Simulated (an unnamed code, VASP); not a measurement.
**MgCdTe3: VASP beside the unnamed code**

```
Mg Cd Te
1.0
     5.60210    0.00000    0.00000
     0.00000    5.60210    0.00000
     0.00000    0.00000    5.60210
Mg Cd Te
1 1 3
Direct
  0.50000 0.50000 0.50000
  0.00000 0.00000 0.00000
  0.50000 0.00000 0.00000
  0.00000 0.50000 0.00000
  0.00000 0.00000 0.50000
```

Change from the starting cell: species swapped into the EuH3Pd type (Pm-3m, No. 221).

Alike in both runs: task relaxation of cell and atoms; functional PBE; k mesh 8 × 8 × 8; occupations gaussian, width 0.1 eV; no spin polarisation.

|  | VASP | unnamed code |
| --- | --- | --- |
| version | VASP 6.6.1 | unnamed code |
| potentials or method | VASP PAW PBE potentials, release 64 (Mg, Cd, Te) | scalar-relativistic, plane waves, PAW |
| plane-wave cutoff (eV) | 600 | 420 |
| valence electrons in the cell | 32 | 78 |

The unnamed code gave:

- gap on the k mesh at the Fermi level, each at its own relaxed structure (eV): none
- relaxed volume (Å³/atom): 35.16
- relaxed length of the cell vector where the two differ most in proportion (Å): 5.602

Task: What did VASP give for the same quantities?

Result: gap on the k mesh at the Fermi level, each at its own relaxed structure (eV): none; relaxed volume (Å³/atom): 35.24; relaxed length of the cell vector where the two differ most in proportion (Å): 5.606.

A gap of «none» marks a metal or a gap that the smearing closes. VASP's potentials hold 32 valence electrons a cell and the unnamed code's 78, so a difference there can come from the potentials and not from the codes.

Spin-orbit coupling is off throughout.

How long it took:

- unnamed code: 68 s of wall time on 1 thread of an Intel Xeon at 2.5 GHz (Skylake/Cascade Lake), started by `dft run input.yaml --threads 1 --pin off --max-ram 2560MiB --backend cpu --events-out ev --progress --plain --runs-dir out`.

Each time is that of a single run on a shared host, so it is rough. The unnamed code's time covers its whole relaxation, of 2 steps. The unnamed code was a development build. These times show the scale of the cost.
